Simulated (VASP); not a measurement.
# BaO in VASP: notebook

Runs on BaO. Level: PBEsol. Tasks: single point.

All numbers are computed with VASP 6.6.1; they aren't measurements. Logs are shortened: lines on timing, memory, paths and dates and some standing lists are left out, and cuts for length are marked.

## Step 1: The cell of the first run

The structure is tetragonal, space group I4/mmm (No. 139). The conventional cell has a = 3.882 Å, b = 3.882 Å, c = 5.463 Å, α = 90.00°, β = 90.00°, γ = 90.00°. Within 3.6 Å of Ba (site symmetry 4/mmm) lie 6 O at 2.73 to 2.75 Å. Within 3.6 Å of O (site symmetry 4/mmm) lie 6 Ba at 2.73 to 2.75 Å.

## Step 2: Single point, PBEsol (z stretched by -0.5 %, x and y held)

File INCAR:

```
SYSTEM = BaO
ALGO = Normal ; EDIFF = 1E-6
ENCUT = 600 ; GGA = PS
GGA_COMPAT = .False. ; ISIF = 2
ISMEAR = 0 ; LASPH = .True.
LCHARG = .True. ; LELF = .True.
LREAL = .False. ; LVHAR = .True.
LWAVE = .False. ; NBANDS = 15
NELM = 120 ; PREC = Accurate
SIGMA = 0.01
```

File KPOINTS:

```
k-points
0
Gamma
  8 8 8
  0 0 0
```

File POSCAR:

```
BaO
1.0
    0.0000000000      2.7451861549      2.7314602241
    2.7451861549      0.0000000000      2.7314602241
    2.7451861549      2.7451861549      0.0000000000
Ba O
1 1
Direct
    0.0000000000      0.0000000000      0.0000000000
    0.5000000000      0.5000000000      0.5000000000
```

Potentials or basis: VASP PAW PBE potentials, release 64 (Ba_sv, O).

On the command line:

```
> cat potpaw_PBE.64/Ba_sv/POTCAR potpaw_PBE.64/O/POTCAR > POTCAR
> mpirun -np 1 vasp_std > vasp.out
```

OUTCAR:

```text
SYSTEM = BaO
   EDIFF = 1E-6
   ENCUT = 600
   GGA = PS
   ISIF = 2
   ISMEAR = 0
   LASPH = .True.
   LREAL = .False.
   NELM = 120
   PREC = Accurate

 ion  position               nearest neighbor table
   1  0.000  0.000  0.000-   2 2.73   2 2.73   2 2.75   2 2.75   2 2.75   2 2.75
   2  0.500  0.500  0.500-   1 2.73   1 2.73   1 2.75   1 2.75   1 2.75   1 2.75

  LATTYP: Found a body centered tetragonal cell.
 ALAT       =     3.8822794915
 C/A-ratio  =     1.4071424945

  Lattice vectors:

 A1 = (   0.0000000000,  -2.7451861549,  -2.7314602241)
 A2 = (   0.0000000000,   2.7451861549,  -2.7314602241)
 A3 = (   2.7451861549,   0.0000000000,   2.7314602241)

Analysis of symmetry for initial positions (statically):
=====================================================================
 Subroutine PRICEL returns:
 Original cell was already a primitive cell.

 Routine SETGRP: Setting up the symmetry group for a
 body centered tetragonal supercell.

 Subroutine GETGRP returns: Found 16 space group operations
 (whereof 16 operations were pure point group operations)
 out of a pool of 16 trial point group operations.

The static configuration has the point symmetry D_4h.

Analysis of symmetry for dynamics (positions and initial velocities):
=====================================================================
 Subroutine PRICEL returns:
 Original cell was already a primitive cell.

 Routine SETGRP: Setting up the symmetry group for a
 body centered tetragonal supercell.

 Subroutine GETGRP returns: Found 16 space group operations
 (whereof 16 operations were pure point group operations)
 out of a pool of 16 trial point group operations.

The dynamic configuration has the point symmetry D_4h.

 Subroutine INISYM returns: Found 16 space group operations
 (whereof 16 operations are pure point group operations),
 and found     1 'primitive' translations

----------------------------------------------------------------------------------------

                                     Primitive cell

  volume of cell :      41.1688

  direct lattice vectors                    reciprocal lattice vectors
     0.000000000  2.745186155  2.731460224    -0.182137011  0.182137011  0.183052272
     2.745186155  0.000000000  2.731460224     0.182137011 -0.182137011  0.183052272
     2.745186155  2.745186155  0.000000000     0.182137011  0.182137011 -0.183052272

  length of vectors
     3.872585955  3.872585955  3.882279491     0.315999866  0.315999866  0.315999866

  position of ions in fractional coordinates (direct lattice)
     0.000000000  0.000000000  0.000000000
     0.500000000  0.500000000  0.500000000

  ion indices of the primitive-cell ions
   primitive index   ion index
                 1           1
                 2           2

----------------------------------------------------------------------------------------

 KPOINTS: k-points

Automatic generation of k-mesh.
 Grid dimensions read from file:
 generate k-points for:    8    8    8

 Generating k-lattice:

  Cartesian coordinates                     Fractional coordinates (reciprocal lattice)
    -0.022767126  0.022767126  0.022881534     0.125000000  0.000000000  0.000000000
     0.022767126 -0.022767126  0.022881534     0.000000000  0.125000000  0.000000000
     0.022767126  0.022767126 -0.022881534     0.000000000  0.000000000  0.125000000

  Length of vectors
     0.039499983  0.039499983  0.039499983

  Shift w.r.t. Gamma in fractional coordinates (k-lattice)
     0.000000000  0.000000000  0.000000000

 Subroutine IBZKPT returns following result:
 ===========================================

 Found     59 irreducible k-points:

 Following reciprocal coordinates:
            Coordinates               Weight
  0.000000  0.000000  0.000000      1.000000
  0.125000 -0.000000  0.000000      8.000000
  0.250000 -0.000000  0.000000      8.000000
  0.375000 -0.000000  0.000000      8.000000
  0.500000 -0.000000  0.000000      4.000000
  0.125000  0.125000  0.000000      2.000000
[... 16 lines left out ...]
  0.250000 -0.000000  0.125000     16.000000
  0.375000 -0.000000  0.125000     16.000000
 [... further k-points ...]
   k-points           NKPTS =     59   k-points in BZ     NKDIM =     59   number of bands    NBANDS=     15
   number of dos      NEDOS =    301   number of ions     NIONS =      2
   total plane-waves  NPLWV =  32768
   dimension x,y,z NGX =    32 NGY =   32 NGZ =   32
   dimension x,y,z NGXF=    64 NGYF=   64 NGZF=   64
   ions per type =               1   1
   NGX,Y,Z   is equivalent  to a cutoff of  13.74, 13.74, 13.70 a.u.
   NGXF,Y,Z  is equivalent  to a cutoff of  27.47, 27.47, 27.41 a.u.
 SYSTEM =  BaO
   PREC   = accura    normal or accurate (medium, high low for compatibility)
   ISTART =      0    job   : 0-new  1-cont  2-samecut
   ICHARG =      2    charge: 1-file 2-atom 10-const
   ISPIN  =      1    spin polarized calculation?
   LNONCOLLINEAR =      F non collinear calculations
   LSORBIT =      F    spin-orbit coupling
   LASPH  =      T    aspherical Exc in radial PAW
   ENCUT  =  600.0 eV  44.10 Ry    6.64 a.u.   7.73  7.73  7.75*2*pi/ulx,y,z
   NELM   =    120;   NELMIN=  2; NELMDL= -5     # of ELM steps
   EDIFF  = 0.1E-05   stopping-criterion for ELM
   LREAL  =      F    real-space projection
[... 7 lines left out ...]
   TEBEG  =    0.0;   TEEND  =   0.0 temperature during run
   PSTRESS=    0.0 pullay stress
   NELECT =      16.0000    total number of electrons
   NUPDOWN=      -1.0000    fix difference up-down
   EMIN   =  10.00;   EMAX   =-10.00  energy-range for DOS
   EFERMI =   0.00;   METHOD = LEGACY
   ISMEAR =     0;   SIGMA  =   0.01  broadening in eV -4-tet -1-fermi 0-gaus
   EFERMI_NEDOS =   21; number of points for ismear=-14 and -15
   IALGO  =     38    algorithm
   IMIX   =      4    mixing-type and parameters
     AMIX     =   0.40;   BMIX     =  1.00
     AMIX_MAG =   1.60;   BMIX_MAG =  1.00
  volume/ion in A,a.u.               =      20.58       138.91
  Fermi-wavevector in a.u.,A,eV,Ry     =   1.194699  2.257655 19.419688  1.427307
  Thomas-Fermi vector in A             =   2.330683
   LORBIT       =      0    0 simple, 1 ext, 2 COOP (PROOUT), +10 PAW based schemes
   GGA     = PS    functional components
   LHFCALC =     F    Hartree Fock is set to
   AEXX    =    0.0000 exact exchange contribution
   IVDW    =     0    specifies the selected vdW correction
   LEPSILON=     F    determine dielectric tensor
   LRPA    =     F    only Hartree local field effects (RPA)
 non-spin polarized calculation
 Gauss-broadening in eV      SIGMA  =   0.01
  energy-cutoff  :      600.00
  volume of cell :       41.17
 maximum number of plane-waves:      1395
   NGX = 15   NGY = 15   NGZ = 15

 number of electron      15.9999997 magnetization

 Free energy of the ion-electron system (eV)
  ---------------------------------------------------
  ext. energy  EPLUGINS =         0.00000000
  ---------------------------------------------------
  free energy    TOTEN  =       -12.39192584 eV

  energy without entropy =      -12.39192584  energy(sigma->0) =      -12.39192584

 E-fermi :   2.1239     XC(G=0): -10.0015

 val. band max:        1.9570714733   @ k =   0.5000   0.5000   0.0000
 cond. band min:       3.6737396473   @ k =   0.5000   0.5000   0.0000
 fundamental gap:      1.7166681741
 Fermi energy:         2.1239040714

 k-point     1 :       0.0000    0.0000    0.0000
  band No.  band energies     occupation
      1     -23.9212      2.00000
      2     -13.0941      2.00000
      3      -8.3449      2.00000
      4      -8.3449      2.00000
      5      -8.3449      2.00000
      6       1.4841      2.00000
      7       1.4841      2.00000
      8       1.5120      2.00000
      9       5.4271      0.00000
     10       6.5270      0.00000
     11       6.5270      0.00000
     12       6.5648      0.00000
     13       8.8708      0.00000
     14       8.9470      0.00000
     15      11.7008      0.00000

 k-point     2 :       0.1250   -0.0000    0.0000
  band No.  band energies     occupation
      1     -23.8793      2.00000
      2     -13.2151      2.00000
      3      -8.3836      2.00000
      4      -8.3659      2.00000
      5      -8.3632      2.00000
      6       1.1353      2.00000
      7       1.2699      2.00000
      8       1.2858      2.00000
      9       6.0808      0.00000
     10       6.4155      0.00000
     11       6.8326      0.00000
     12       6.8546      0.00000
     13       9.2952      0.00000
     14       9.3735      0.00000
     15      12.7133      0.00000

 k-point     3 :       0.2500   -0.0000    0.0000
  band No.  band energies     occupation
      1     -23.7751      2.00000
      2     -13.5080      2.00000
      3      -8.4700      2.00000
      4      -8.4152      2.00000
      5      -8.4062      2.00000
      6       0.4724      2.00000
      7       0.8159      2.00000
      8       0.8240      2.00000
      9       6.3038      0.00000
     10       7.6611      0.00000
     11       7.6747      0.00000
     12       7.7306      0.00000
     13      10.3437      0.00000
     14      10.4232      0.00000
     15      14.9042      0.00000
[... 343 lines left out ...]
 k-point    23 :       0.2500   -0.0000    0.1250
  band No.  band energies     occupation
      1     -23.7836      2.00000
      2     -13.4217      2.00000
      3      -8.5482      2.00000
      4      -8.5351      2.00000
      5      -8.3990      2.00000
      6       0.3918      2.00000
      7       1.1898      2.00000
      8       1.2760      2.00000
      9       5.5828      0.00000
     10       7.0409      0.00000
     11       7.9831      0.00000
     12       8.0438      0.00000
     13       9.8024      0.00000
     14      10.5682      0.00000
     15      14.7508      0.00000

 k-point    24 :       0.3750   -0.0000    0.1250
  band No.  band energies     occupation
      1     -23.6770      2.00000
      2     -13.6762      2.00000
      3      -8.6311      2.00000
      4      -8.5790      2.00000
      5      -8.5725      2.00000
      6       0.2149      2.00000
      7       0.6759      2.00000
      8       0.8536      2.00000
      9       5.9744      0.00000
     10       7.9500      0.00000
     11       8.9712      0.00000
     12       9.2673      0.00000
     13      11.1596      0.00000
     14      11.5170      0.00000
     15      16.1268      0.00000

 [... further k-points ...]

------------------------ aborting loop because EDIFF is reached ----------------------------------------

  FORCE on cell =-STRESS in cart. coord.  units (eV):
  Direction    XX          YY          ZZ          XY          YZ          ZX
  --------------------------------------------------------------------------------------
  -------------------------------------------------------------------------------------
  Total        0.5291752      0.5291752      0.6780475      0.0000000      0.0000000     -0.0000000
  in kB       20.5940425     20.5940425     26.3877421      0.0000000      0.0000000     -0.0000000
  external PRESSURE =      22.5252757 kB  Pullay stress =       0.0000000 kB

 VOLUME and BASIS-vectors are now :
 -----------------------------------------------------------------------------
  energy-cutoff  :      600.00
  volume of cell :       41.17
      direct lattice vectors                 reciprocal lattice vectors
     0.000000000  2.745186155  2.731460224    -0.182137011  0.182137011  0.183052272
     2.745186155  0.000000000  2.731460224     0.182137011 -0.182137011  0.183052272
     2.745186155  2.745186155  0.000000000     0.182137011  0.182137011 -0.183052272

 POSITION                                       TOTAL-FORCE (eV/Angst)
 -----------------------------------------------------------------------------------
      0.00000      0.00000      0.00000         0.000000      0.000000      0.000000
      2.74519      2.74519      2.73146        -0.000000      0.000000     -0.000000
 -----------------------------------------------------------------------------------
    total drift:                                0.000000     -0.000000      0.000000

  FREE ENERGIE OF THE ION-ELECTRON SYSTEM (eV)
  ---------------------------------------------------
  free  energy   TOTEN  =       -12.3919258436 eV

  energy  without entropy=      -12.3919258436  energy(sigma->0) =      -12.39192584
```

Run time: 44 s. Hardware: 1 thread of Intel Xeon 6975P-C, shared host; peak memory 0.2 GiB.

What came out:

```
Free energy            : -12.3919 eV
Pressure               : 2.3 GPa
Band gap on the k mesh : 1.72 eV
```

Stress tensor (GPa, compression positive):
```
2.06 0.00 0.00
0.00 2.06 0.00
0.00 0.00 2.64
```

Caveat: the cell differs from its parent crystal (z stretched by -0.5 %, x and y held); the PAW data sets were made with another functional, which shifts forces and pressure a little; spin-orbit coupling is left out, which moves the levels of the heavy elements. A k mesh can miss the band edges.

## Step 3: Single point, PBEsol (z stretched by +0.5 %, x and y held)

File INCAR:

```
SYSTEM = BaO
  ALGO = Normal
  EDIFF = 1E-6
  ENCUT = 600
  GGA = PS
  GGA_COMPAT = .False.
  ISIF = 2
  ISMEAR = 0
  LASPH = .True.
  LCHARG = .False.
  LREAL = .False.
  LWAVE = .False.
  NBANDS = 15
  NELM = 120
  PREC = Accurate
  SIGMA = 0.01
```

KPOINTS is that of step 2.

File POSCAR:

```
BaO
1.0
    0.0000000000      2.7451861549      2.7589120857
    2.7451861549      0.0000000000      2.7589120857
    2.7451861549      2.7451861549      0.0000000000
Ba O
1 1
Direct
    0.0000000000      0.0000000000      0.0000000000
    0.5000000000      0.5000000000      0.5000000000
```

Potentials or basis: VASP PAW PBE potentials, release 64 (Ba_sv, O).

On the command line:

```
> cat potpaw_PBE.64/Ba_sv/POTCAR potpaw_PBE.64/O/POTCAR > POTCAR
> mpirun -np 1 vasp_std > vasp.out
```

OUTCAR:

```text
SYSTEM = BaO
   EDIFF = 1E-6
   ENCUT = 600
   GGA = PS
   ISIF = 2
   ISMEAR = 0
   LASPH = .True.
   LREAL = .False.
   NELM = 120
   PREC = Accurate

 ion  position               nearest neighbor table
   1  0.000  0.000  0.000-   2 2.75   2 2.75   2 2.75   2 2.75   2 2.76   2 2.76
   2  0.500  0.500  0.500-   1 2.75   1 2.75   1 2.75   1 2.75   1 2.76   1 2.76

  LATTYP: Found a body centered tetragonal cell.
 ALAT       =     3.8822794915
 C/A-ratio  =     1.4212846302

  Lattice vectors:

 A1 = (  -2.7451861549,   0.0000000000,   2.7589120857)
 A2 = (   2.7451861549,   0.0000000000,   2.7589120857)
 A3 = (   0.0000000000,   2.7451861549,  -2.7589120857)

Analysis of symmetry for initial positions (statically):
=====================================================================
 Subroutine PRICEL returns:
 Original cell was already a primitive cell.

 Routine SETGRP: Setting up the symmetry group for a
 body centered tetragonal supercell.

 Subroutine GETGRP returns: Found 16 space group operations
 (whereof 16 operations were pure point group operations)
 out of a pool of 16 trial point group operations.

The static configuration has the point symmetry D_4h.

[... 175 lines left out ...]
      7       1.4562      2.00000
      8       1.4562      2.00000
      9       5.3123      0.00000
     10       6.4508      0.00000
     11       6.4882      0.00000
     12       6.4882      0.00000
     13       8.7824      0.00000
     14       8.8553      0.00000
[... 401 lines left out ...]
      2     -13.7025      2.00000
      3      -8.7162      2.00000
      4      -8.6678      2.00000
      5      -8.6431      2.00000
      6       0.1771      2.00000
      7       0.6343      2.00000
      8       0.8121      2.00000
      9       5.9057      0.00000
     10       7.8461      0.00000
     11       8.8736      0.00000
     12       9.1447      0.00000
     13      11.0137      0.00000
     14      11.4424      0.00000
     15      15.9978      0.00000

 [... further k-points ...]

------------------------ aborting loop because EDIFF is reached ----------------------------------------

  FORCE on cell =-STRESS in cart. coord.  units (eV):
  Direction    XX          YY          ZZ          XY          YZ          ZX
  --------------------------------------------------------------------------------------
  -------------------------------------------------------------------------------------
  Total        0.4085902      0.4085902      0.2698292      0.0000000      0.0000000     -0.0000000
  in kB       15.7429848     15.7429848     10.3965209      0.0000000      0.0000000     -0.0000000
  external PRESSURE =      13.9608302 kB  Pullay stress =       0.0000000 kB

 VOLUME and BASIS-vectors are now :
 -----------------------------------------------------------------------------
  energy-cutoff  :      600.00
  volume of cell :       41.58
      direct lattice vectors                 reciprocal lattice vectors
     0.000000000  2.745186155  2.758912086    -0.182137011  0.182137011  0.181230856
     2.745186155  0.000000000  2.758912086     0.182137011 -0.182137011  0.181230856
     2.745186155  2.745186155  0.000000000     0.182137011  0.182137011 -0.181230856

 POSITION                                       TOTAL-FORCE (eV/Angst)
 -----------------------------------------------------------------------------------
      0.00000      0.00000      0.00000         0.000000      0.000000      0.000000
      2.74519      2.74519      2.75891         0.000000      0.000000     -0.000000
 -----------------------------------------------------------------------------------
    total drift:                                0.000000     -0.000000      0.000000

  FREE ENERGIE OF THE ION-ELECTRON SYSTEM (eV)
  ---------------------------------------------------
  free  energy   TOTEN  =       -12.3970604179 eV

  energy  without entropy=      -12.3970604179  energy(sigma->0) =      -12.39706042
```

Wall time 40 s (1 thread of Intel Xeon 6975P-C, shared host); peak memory 0.21 GiB.

Results:

```
Free energy            : -12.3971 eV
Pressure               : 1.4 GPa
Band gap on the k mesh : 1.77 eV
```

Caveat: the cell differs from its parent crystal (z stretched by +0.5 %, x and y held); the PAW data sets were made with another functional, which shifts forces and pressure a little; spin-orbit coupling is left out, which moves the levels of the heavy elements. A k mesh can miss the band edges.

(Continued in part 2 of 2.)
